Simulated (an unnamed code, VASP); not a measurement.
**One calculation of NaCl, two programs**

```
CELL_PARAMETERS angstrom
0.00000 2.83175 3.05829
2.83175 0.00000 3.05829
2.83175 2.83175 0.00000
ATOMIC_POSITIONS crystal
Na 0.00000 0.00000 0.00000
Cl 0.50000 0.50000 0.50000
```

Change from the starting cell: strain +0.000 along x and y, +0.080 along z, atoms carried along.

Alike in both runs: task single point; functional PBEsol; k mesh 8 × 8 × 8; occupations gaussian, width 0.05 eV; no spin polarisation.

|  | VASP | unnamed code |
| --- | --- | --- |
| version | VASP 6.6.1 | unnamed code |
| potentials or method | VASP PAW PBE potentials, release 64 (Na_pv, Cl) | scalar-relativistic, plane waves, PAW |
| plane-wave cutoff (eV) | 520 | 420 |
| valence electrons in the cell | 14 | 16 |

|  | VASP | unnamed code | unnamed code less VASP |
| --- | --- | --- | --- |
| gap on the k mesh at the Fermi level (eV) | 4.61 | 4.61 | +0.002 |
| least direct gap on the mesh (eV) | 4.61 | 4.61 | +0.002 |
| pressure (GPa) | -1.9 | -1.9 | 0.00 |
| traceless stress, the component that is largest in VASP (GPa) | -0.95 | -0.93 | +0.023 |

VASP's potentials were made for PBE, not for PBEsol. With one functional, cell and mesh, what is left measures potentials, basis and numerics. VASP's potentials hold 14 valence electrons a cell and the unnamed code's 16, so a difference there can come from the potentials and not from the codes.

Run times:

- unnamed code: 2.2 s of wall time on 1 thread (processor not recorded), started by `dft run input.yaml --threads 1 --pin off --max-ram 1228MiB --backend cpu --events-out ev --progress --plain --runs-dir out`.

Each time is that of a single run on a shared host, so it is rough. A run may also have computed things that aren't shown. The unnamed code was a development build.
